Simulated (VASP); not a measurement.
Wanted: the native input for a VASP 6.6.1 run.

```
Task                   : single point
Functional             : r2SCAN
Potentials or basis    : VASP PAW PBE potentials, release 64 (Si)
Cutoff                 : 520 eV
k mesh                 : 10 × 10 × 10
Occupations            : gaussian, width 0.03 eV
Spin                   : no spin polarisation
Dipole correction      : no
Further INCAR settings : ALGO = Normal; EDIFF = 1e-07; NBANDS = 16
```

The system is Si.

```xyz
4
Lattice="-3.5915 3.5915 2.0762 3.5915 -3.5915 2.0762 3.5915 3.5915 -2.0762" Properties=species:S:1:pos:R:3 pbc="T T T"
Si    1.2843    1.2843    0.0000
Si    2.3072    2.3072    2.0762
Si    2.3072   -2.3072    2.0762
Si   -2.3072    2.3072    2.0762
```

This cell differs from its parent crystal: strain +0.080 along x and y, +0.080 along z.

The input as run:

POSCAR

```
Si
1.0
   -3.5914798332      3.5914798332      2.0761765128
    3.5914798332     -3.5914798332      2.0761765128
    3.5914798332      3.5914798332     -2.0761765128
Si
4
Direct
    0.1788010600      0.1788010600      0.3576021200
    0.8211989400      0.8211989400      0.6423978800
    0.1788010600      0.8211989400      0.0000000000
    0.8211989400      0.1788010600      0.0000000000
```

INCAR.step1

```
ALGO = Normal
EDIFF = 1E-4
ENCUT = 520
GGA = PE
ISMEAR = 0
LASPH = True
LCHARG = False
LREAL = False
LWAVE = True
NBANDS = 16
NELM = 100
PREC = Accurate
SIGMA = 0.03
```

INCAR.step2

```
ALGO = Normal
EDIFF = 1E-7
ENCUT = 520
ISIF = 2
ISMEAR = 0
ISTART = 1
LASPH = True
LCHARG = False
LMIXTAU = True
LREAL = False
LWAVE = False
METAGGA = R2SCAN
NBANDS = 16
NELM = 100
PREC = Accurate
SIGMA = 0.03
```

KPOINTS

```
k-points
0
Gamma
  10 10 10
```

Potentials or basis: VASP PAW PBE potentials, release 64 (Si).

The run is started by

```console
$ cat potpaw_PBE.64/Si/POTCAR > POTCAR
$ cp INCAR.step1 INCAR
$ mpirun -np 1 vasp_std > vasp.out
$ cp INCAR.step2 INCAR
$ mpirun -np 1 vasp_std > vasp.out
```

Results of the run:

```
Pressure               : -12.5 GPa
Largest force          : 0.248 eV/Å
Band gap on the k mesh : 0.55 eV (least direct gap 0.69 eV)
```

Caveat: the cell differs from its parent crystal (strain +0.080 along x and y, +0.080 along z); the cell stands under tension; the PAW data sets were made with another functional, which shifts forces and pressure a little.

It took 7.1 min on 1 thread of Intel(R) Xeon(R) Platinum 8488C (Sapphire Rapids), on a shared host, peak memory 0.35 GiB.
